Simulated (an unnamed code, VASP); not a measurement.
## MgO: VASP beside the unnamed code

The input INCAR:

```
SYSTEM = MgO
PREC = Accurate
ENCUT = 520
EDIFF = 1E-6
ISMEAR = 0
SIGMA = 0.02
LREAL = .FALSE.
LASPH = .TRUE.
NELM = 120
ALGO = Normal
ISIF = 2
LWAVE = .FALSE.
LCHARG = .FALSE.
LDIPOL = .TRUE.
IDIPOL = 3
DIPOL = 0.5 0.5 0.500
NBANDS = 11
GGA_COMPAT = .FALSE.
NELMDL = -8
```

KPOINTS

```
Automatic mesh
0
G
  9 9 1
  0 0 0
```

POSCAR

```
MgO
1.0
    3.3750000000      0.0000000000      0.0000000000
   -1.6875000000      2.9228357378      0.0000000000
    0.0000000000      0.0000000000     28.0000000000
Mg O
1 1
Direct
    0.3333333333      0.6666666667      0.5178571429
    0.6666666667      0.3333333333      0.4821428571
```

Input for the unnamed code:

```yaml
crystal:
  lattice:
    - [3.375, 0.0, 0.0]
    - [-1.6875, 2.9228357378, 0.0]
    - [0.0, 0.0, 28.0]
  atoms:
    - { symbol: Mg, position: [0.3333333333, 0.6666666667, 0.5178571429] }
    - { symbol: O, position: [0.6666666667, 0.3333333333, 0.4821428571] }
  periodic: [true, true, false]
basis:
  ecutwfc: 420
kpoints:
  mp_grid: { grid: [9, 9, 1] }
hamiltonian:
  xc: lda
scf:
  occupations: { method: gaussian, width: 0.02 }
output:
  forces: true
  stress: true
  eigenvalues: true
```

Alike in both runs: task single point; functional LDA; k mesh 9 × 9 × 1; occupations gaussian, width 0.02 eV; no spin polarisation.

|  | VASP | unnamed code |
| --- | --- | --- |
| version | VASP 6.6.1 | unnamed code |
| potentials or method | VASP PAW LDA potentials, release 64 (Mg, O), cutoff 520 eV | scalar-relativistic, plane waves, PAW |
| valence electrons in the cell | 8 | 16 |

The unnamed code gave:

```
gap on the k mesh at the Fermi level (eV) : 0.26
least direct gap on the mesh (eV)         : 0.26
rms of the force components (eV/Å)        : 2.761
```

Question: Estimate VASP's values.

Answer: gap on the k mesh at the Fermi level (eV): 0.24; least direct gap on the mesh (eV): 0.24; rms of the force components (eV/Å): 2.779.

LDA's correlation is that of Perdew and Zunger in VASP and of Perdew and Wang (1992) in the unnamed code. Atom by atom the forces differ by 0.018 eV/Å (rms over components). VASP's potentials hold 8 valence electrons a cell and the unnamed code's 16, so a difference there can come from the potentials and not from the codes.

Run times:

|  | VASP | unnamed code |
| --- | --- | --- |
| wall time | not given | 0.73 s |
| run on | 1 core | 4 threads |
| processor | Intel Xeon 6975P-C (Granite Rapids) | Intel Xeon 6975P-C (Granite Rapids) |
| launch command | `mpirun -np 1 vasp_std > vasp.out` | `dft run input.yaml --threads 4 --pin off --max-ram 12288MiB --backend cpu --events-out ev --progress --plain --runs-dir out` |

Each time is that of a single run on a shared host, so it is rough. A run may also have computed things that aren't shown. The unnamed code was a development build.
